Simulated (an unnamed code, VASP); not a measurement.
BP: VASP beside the unnamed code

Contents of INCAR:

```
SYSTEM = BP
PREC = Accurate
ENCUT = 520
EDIFF = 1E-6
ISMEAR = 0
SIGMA = 0.05
LREAL = .False.
LASPH = .True.
NELM = 100
ALGO = Normal
ISIF = 2
LWAVE = .False.
LCHARG = .False.
NBANDS = 11
```

File KPOINTS:

```
Automatic mesh
0
Gamma
  10 10 10
  0 0 0
```

File POSCAR:

```
BP
1.0
   -0.0113450000      2.2690000000      2.2690000000
    2.2576550000      0.0000000000      2.2576550000
    2.2690000000      2.2690000000     -0.0113450000
B P
1 1
Direct
    0.0000000000      0.0000000000      0.0000000000
    0.7500000000      0.7500000000      0.7500000000
```

Input for the unnamed code:

```yaml
crystal:
  lattice:
    - [-0.011345, 2.269, 2.269]
    - [2.257655, 0.0, 2.257655]
    - [2.269, 2.269, -0.011345]
  atoms:
    - { symbol: B, position: [0.0, 0.0, 0.0] }
    - { symbol: P, position: [0.75, 0.75, 0.75] }
basis:
  ecutwfc: 420
kpoints:
  mp_grid: { grid: [10, 10, 10] }
hamiltonian:
  xc: lda
scf:
  occupations: { method: gaussian, width: 0.05 }
output:
  forces: true
  stress: true
  eigenvalues: true
  write_density: true
  write_potential: true
  elf: true
  volumetric_format: npy
```

Change from the starting cell: strain -0.0100 x Voigt [0, 0, 0, 0, 1, 0], atoms carried along.

Alike in both runs: task single point; functional LDA; k mesh 10 × 10 × 10; occupations gaussian, width 0.05 eV; no spin polarisation.

```csv
,VASP,unnamed code
version,VASP 6.6.1,unnamed code
potentials or method,"VASP PAW LDA potentials, release 64 (B, P), cutoff 520 eV","scalar-relativistic, plane waves, PAW"
valence electrons in the cell,8,8
```

VASP gave:

* gap on the k mesh at the Fermi level (eV): 1.17
* least direct gap on the mesh (eV): 3.26
* pressure (GPa): -5.3
* traceless stress, the component that is largest in VASP (GPa): 2.00
* rms of the force components (eV/Å): 0.039

Q: Which values does the unnamed code return?

A: gap on the k mesh at the Fermi level (eV): 1.17; least direct gap on the mesh (eV): 3.26; pressure (GPa): -5.2; traceless stress, the component that is largest in VASP (GPa): 2.00; rms of the force components (eV/Å): 0.039.

LDA's correlation is that of Perdew and Zunger in VASP and of Perdew and Wang (1992) in the unnamed code. Atom by atom the forces differ by 0.000 eV/Å (rms over components).

Run times:

- unnamed code: 2.6 s of wall time on 1 thread of an Intel Xeon 6975P-C (Granite Rapids), started by `dft run input.yaml --threads 1 --pin off --max-ram 2560MiB --backend cpu --events-out ev --progress --plain --runs-dir out`.

Each run was timed once on a host shared with other jobs, which can slow it. A run may also have computed things that aren't shown. The unnamed code was a development build.
